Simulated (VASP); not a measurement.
# Mg2C3 (P4/mmm) in VASP: a series of runs, part 2 of 2

VASP 6.6.1.

**3. Single point, PBE**

This run uses another cell than the first one, of 11.31 Å³/atom.

INCAR

```
ALGO = Normal ; EDIFF = 1E-6
ENCUT = 600 ; GGA = PE
GGA_COMPAT = False ; ISIF = 2
ISMEAR = 0 ; LASPH = True
LCHARG = False ; LREAL = False
LWAVE = False ; NBANDS = 16
NELM = 120 ; PREC = Accurate
SIGMA = 0.2
```

KPOINTS

```
k-points
0
Gamma
  3 3 5
```

POSCAR

```
Mg2C3
1.0
    4.5566602106      0.0000000000      0.0000000000
    0.0000000000      4.5566602106      0.0000000000
    0.0000000000      0.0000000000      2.7239629529
Mg C
2 3
Direct
    0.0000000000      0.5000000000      0.0000000000
    0.5000000000      0.0000000000      0.0000000000
    0.5000000000      0.5000000000      0.0000000000
    0.0000000000      0.0000000000      0.7487959714
    0.0000000000      0.0000000000      0.2512040286
```

Potentials or basis: VASP PAW PBE potentials, release 64 (Mg, C).

Started as:

```sh
$ cat potpaw_PBE.64/Mg/POTCAR potpaw_PBE.64/C/POTCAR > POTCAR
$ mpirun -np 1 vasp_std > vasp.out
```

OUTCAR:

```text
EDIFF = 1E-6
   ENCUT = 600
   GGA = PE
   ISIF = 2
   ISMEAR = 0
   LASPH = True
   LREAL = False
   NELM = 120
   PREC = Accurate

 ion  position               nearest neighbor table
   1  0.000  0.500  0.000-   3 2.28   3 2.28   5 2.38   4 2.38   5 2.38   4 2.38   2 3.22   2 3.22
                             2 3.22   2 3.22
   2  0.500  0.000  0.000-   3 2.28   3 2.28   5 2.38   4 2.38   4 2.38   5 2.38   1 3.22   1 3.22
                             1 3.22   1 3.22
   3  0.500  0.500  0.000-   1 2.28   2 2.28   2 2.28   1 2.28
   4  0.000  0.000  0.749-   5 1.36   5 1.37   2 2.38   1 2.38   1 2.38   2 2.38
   5  0.000  0.000  0.251-   4 1.36   4 1.37   1 2.38   2 2.38   1 2.38   2 2.38

  LATTYP: Found a simple tetragonal cell.
 ALAT       =     4.5566602106
 C/A-ratio  =     0.5977981300

  Lattice vectors:

 A1 = (   4.5566602106,   0.0000000000,   0.0000000000)
 A2 = (   0.0000000000,   4.5566602106,   0.0000000000)
 A3 = (   0.0000000000,   0.0000000000,   2.7239629529)

Analysis of symmetry for initial positions (statically):
=====================================================================
 Subroutine PRICEL returns:
 Original cell was already a primitive cell.

 Routine SETGRP: Setting up the symmetry group for a
 simple tetragonal supercell.

 Subroutine GETGRP returns: Found 16 space group operations
 (whereof 16 operations were pure point group operations)
 out of a pool of 16 trial point group operations.

The static configuration has the point symmetry D_4h.

Analysis of symmetry for dynamics (positions and initial velocities):
=====================================================================
 Subroutine PRICEL returns:
 Original cell was already a primitive cell.

 Routine SETGRP: Setting up the symmetry group for a
 simple tetragonal supercell.

 Subroutine GETGRP returns: Found 16 space group operations
 (whereof 16 operations were pure point group operations)
 out of a pool of 16 trial point group operations.

[... 112 lines left out ...]
  Fermi-wavevector in a.u.,A,eV,Ry     =   1.074690  2.030870 15.714175  1.154959
  Thomas-Fermi vector in A             =   2.210526
   LORBIT       =      0    0 simple, 1 ext, 2 COOP (PROOUT), +10 PAW based schemes
   GGA     = PE    functional components
   LHFCALC =     F    Hartree Fock is set to
   AEXX    =    0.0000 exact exchange contribution
   IVDW    =     0    specifies the selected vdW correction
   LEPSILON=     F    determine dielectric tensor
   LRPA    =     F    only Hartree local field effects (RPA)
 non-spin polarized calculation
 Gauss-broadening in eV      SIGMA  =   0.20
  energy-cutoff  :      600.00
  volume of cell :       56.56
 maximum number of plane-waves:      1908
   NGX = 19   NGY = 19   NGZ = 11

 number of electron      16.0000001 magnetization

 Free energy of the ion-electron system (eV)
  ---------------------------------------------------
  ext. energy  EPLUGINS =         0.00000000
  ---------------------------------------------------
  free energy    TOTEN  =       -25.09768671 eV

  energy without entropy =      -25.07370639  energy(sigma->0) =      -25.08569655

 E-fermi :   4.8859     XC(G=0): -10.3273

 val. band max:        4.8586828527   @ k =   0.0000   0.0000   0.0000
 cond. band min:       4.9769329175   @ k =   0.3333   0.3333   0.4000
 fundamental gap:      0.1182500647
 Fermi energy:         4.8859446207

 k-point     1 :       0.0000    0.0000    0.0000
  band No.  band energies     occupation
      1     -12.8149      2.00000
      2      -5.1207      2.00000
      3      -4.8009      2.00000
      4      -2.6855      2.00000
      5      -2.6855      2.00000
      6       3.3503      2.00000
[... 148 lines left out ...]
      3      -3.3350      2.00000
      4      -0.3200      2.00000
      5       0.0088      2.00000
      6       2.5409      2.00000
[... 8 lines left out ...]
     15      13.3227      0.00000
     16      14.3039      0.00000

------------------------ aborting loop because EDIFF is reached ----------------------------------------

  FORCE on cell =-STRESS in cart. coord.  units (eV):
  Direction    XX          YY          ZZ          XY          YZ          ZX
  --------------------------------------------------------------------------------------
  -------------------------------------------------------------------------------------
  Total       -0.2368091     -0.2368091     -0.1641130      0.0000000      0.0000000      0.0000000
  in kB       -6.7083310     -6.7083310     -4.6489952      0.0000000      0.0000000      0.0000000
  external PRESSURE =      -6.0218857 kB  Pullay stress =       0.0000000 kB

 VOLUME and BASIS-vectors are now :
 -----------------------------------------------------------------------------
  energy-cutoff  :      600.00
  volume of cell :       56.56
      direct lattice vectors                 reciprocal lattice vectors
     4.556660211  0.000000000  0.000000000     0.219458980  0.000000000  0.000000000
     0.000000000  4.556660211  0.000000000     0.000000000  0.219458980  0.000000000
     0.000000000  0.000000000  2.723962953     0.000000000  0.000000000  0.367112188

 POSITION                                       TOTAL-FORCE (eV/Angst)
 -----------------------------------------------------------------------------------
      0.00000      2.27833      0.00000         0.000000      0.000000      0.000000
      2.27833      0.00000      0.00000         0.000000      0.000000      0.000000
      2.27833      2.27833      0.00000         0.000000      0.000000      0.000000
      0.00000      0.00000      2.03969         0.000000      0.000000     -0.020128
      0.00000      0.00000      0.68427        -0.000000      0.000000      0.020128
 -----------------------------------------------------------------------------------
    total drift:                                0.000000      0.000000      0.000000

  FREE ENERGIE OF THE ION-ELECTRON SYSTEM (eV)
  ---------------------------------------------------
  free  energy   TOTEN  =       -25.0976867133 eV

  energy  without entropy=      -25.0737063914  energy(sigma->0) =      -25.08569655
```

OSZICAR:

```text
N       E                     dE             d eps       ncg     rms          rms(c)
DAV:   1     0.357518273618E+02    0.35752E+02   -0.68364E+03   288   0.944E+02
DAV:   2    -0.240845268453E+02   -0.59836E+02   -0.52702E+02   392   0.157E+02
DAV:   3    -0.280516626376E+02   -0.39671E+01   -0.39259E+01   376   0.368E+01
DAV:   4    -0.280860282199E+02   -0.34366E-01   -0.34360E-01   360   0.411E+00
DAV:   5    -0.280864021446E+02   -0.37392E-03   -0.37392E-03   376   0.401E-01    0.809E+00
DAV:   6    -0.253604164021E+02    0.27260E+01   -0.44071E+00   344   0.110E+01    0.359E+00
DAV:   7    -0.251207760367E+02    0.23964E+00   -0.94356E-01   376   0.557E+00    0.196E+00
DAV:   8    -0.251034134131E+02    0.17363E-01   -0.49406E-02   352   0.136E+00    0.849E-01
DAV:   9    -0.250977438891E+02    0.56695E-02   -0.74471E-03   360   0.606E-01    0.110E-01
DAV:  10    -0.250976906407E+02    0.53248E-04   -0.35291E-04   368   0.118E-01    0.569E-02
DAV:  11    -0.250976876780E+02    0.29627E-05   -0.39103E-05   368   0.430E-02    0.761E-03
DAV:  12    -0.250976866627E+02    0.10154E-05   -0.33766E-06   384   0.145E-02    0.423E-03
DAV:  13    -0.250976867133E+02   -0.50643E-07   -0.23842E-07   216   0.376E-03
   1 F= -.25097687E+02 E0= -.25085697E+02  d E =-.239803E-01
```

It took 11 s on 1 thread of Intel Xeon (Emerald Rapids), shared host; peak memory 0.17 GiB.

What came out:

* Free energy: -25.0977 eV
* Pressure: -0.6 GPa
* Largest force: 0.020 eV/Å
* Band gap on the k mesh: zero (bands 8 and 9 overlap by 3.85 eV)

Forces on the atoms (eV/Å):
```
Mg   0.000  0.000  0.000
Mg   0.000  0.000  0.000
C    0.000  0.000  0.000
C    0.000  0.000 -0.020
C    0.000  0.000  0.020
```

Levels at points of the mesh, in eV from the Fermi level:
```
           k point  band 3  band 4  band 5  band 6  band 7  band 8  band 9  band 10  band 11  band 12
(0.00, 0.00, 0.00)   -9.69   -7.57   -7.57   -1.54   -1.54   -0.03    0.76     2.97     4.11     5.24
```

Caveat: the k points lie up to 0.46 Å⁻¹ apart, too coarse for converged energies and pressures of a metal.

The gap in the log of VASP goes by the Fermi energy; the results here count the filled bands.